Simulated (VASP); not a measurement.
Here is a VASP 6.6.1 calculation.

Contents of POSCAR:

```
MgS
1.0
    0.0000000000      2.6015179369      2.6015179369
    2.6015179369      0.0000000000      2.6015179369
    2.6015179369      2.6015179369      0.0000000000
Mg S
1 1
Direct
    0.0000000000      0.0000000000      0.0000000000
    0.5000000000      0.5000000000      0.5000000000
```

File INCAR.step1:

```
SYSTEM = MgS
PREC = Accurate
ENCUT = 500
EDIFF = 1E-8
ISMEAR = 0
SIGMA = 0.01
LREAL = .FALSE.
LASPH = .TRUE.
NELM = 100
ALGO = Normal
LWAVE = .TRUE.
LCHARG = .FALSE.
GGA = PE
```

The input INCAR.step2:

```
SYSTEM = MgS
PREC = Accurate
ENCUT = 500
EDIFF = 1E-8
ISMEAR = 0
SIGMA = 0.01
LREAL = .FALSE.
LASPH = .TRUE.
NELM = 1
ALGO = Exact
LWAVE = .TRUE.
LCHARG = .FALSE.
GGA = PE
NBANDS = 197
LOPTICS = .TRUE.
ISTART = 1
```

File INCAR.step3:

```
SYSTEM = MgS
PREC = Accurate
ENCUT = 500
EDIFF = 1E-8
ISMEAR = 0
SIGMA = 0.01
LREAL = .FALSE.
LASPH = .TRUE.
ALGO = EVGW0
LWAVE = .FALSE.
LCHARG = .FALSE.
GGA = PE
NELMGW = 1
NBANDS = 197
ENCUTGW = 180.0
NOMEGA = 96
PRECFOCK = Fast
ISTART = 1
NBANDSGW = 12
OMEGAMAX = 20
```

File KPOINTS:

```
Automatic mesh
0
G
  6 6 6
  0 0 0
```

Potentials or basis: VASP PAW PBE potentials, release 64 (Mg_GW, S_GW).

Command:

```sh
$ cat potpaw_PBE.64/Mg_GW/POTCAR potpaw_PBE.64/S_GW/POTCAR > POTCAR
$ cp INCAR.step1 INCAR
$ mpirun -np 1 vasp_std > vasp.out
$ cp INCAR.step2 INCAR
$ mpirun -np 1 vasp_std > vasp.out
$ cp INCAR.step3 INCAR
$ mpirun -np 1 vasp_std > vasp.out
```

Task: Predict the quasiparticle gap.

Result: 4.37 eV.

Task: Predict the least direct quasiparticle gap.

Result: 5.24 eV.

Task: What does it give for the least direct gap of the starting levels on the mesh?

Result: 3.71 eV.

Task: Estimate the band gap of the starting levels on the mesh.

Result: 2.77 eV.

Caveat: bands, screening cutoff and mesh are small and nothing is extrapolated, so the quasiparticle values aren't converged.

Cost: the VASP run behind this (2 atoms in its input) took 10 min of wall time on one MPI rank of Intel Xeon 8259CL. The host was shared, so the time is rough.
